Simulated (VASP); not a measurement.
Input of a VASP 6.6.1 run:

File INCAR:

```
SYSTEM = NdGaO2
ALGO = Normal
EDIFF = 1E-6
ENCUT = 600
GGA = PE
GGA_COMPAT = .FALSE.
ISIF = 2
ISMEAR = 0
LASPH = .TRUE.
LCHARG = .TRUE.
LELF = .TRUE.
LMAXMIX = 6
LREAL = .FALSE.
LVHAR = .TRUE.
LWAVE = .FALSE.
NBANDS = 26
NELM = 200
PREC = Accurate
SIGMA = 0.1
```

File KPOINTS:

```
k-points
0
G
  6 6 4
  0 0 0
```

File POSCAR:

```
NdGaO2
1.0
    3.8150332650     -0.0000000029      0.0000000000
   -1.9075166300      3.3039157252      0.0000000000
    0.0000000000      0.0000000000      5.7132745913
Nd Ga O
1 1 2
Direct
    0.0000000000      0.0000000000      0.5000000000
    0.0000000000      0.0000000000      0.0000000000
    0.3333333333      0.6666666667      0.0000000000
    0.6666666667      0.3333333333      0.0000000000
```

Potentials or basis: VASP PAW PBE potentials, release 64 (Nd_3, Ga_d, O), 4f in core.

Run with:

```sh
$ cat potpaw_PBE.64/Nd_3/POTCAR potpaw_PBE.64/Ga_d/POTCAR potpaw_PBE.64/O/POTCAR > POTCAR
$ mpirun -np 1 vasp_std > vasp.out
```

Question: What does it give for the band gap on the k mesh?

Answer: Zero (bands 18 and 19 overlap by 1.47 eV).

Question: Predict the pressure.

Answer: 0.2 GPa.

Stress tensor (GPa, compression positive):
```
0.28 0.00 0.00
0.00 0.28 0.00
0.00 0.00 0.15
```

Caveat: spin-orbit coupling is left out, which moves the levels of the heavy elements; the 4f electrons are frozen in the core, so they carry no moment and show no levels; the run has no spin polarisation. With open d or f shells a metallic result of PBE can be an artefact of self-interaction; +U or a hybrid may open a gap.

Time and hardware: the PBE single point behind this (4 atoms in its input) took 45 s (wall time) on one MPI rank of Intel Xeon Platinum 8375C (Ice Lake). The host was shared, so the time is rough.
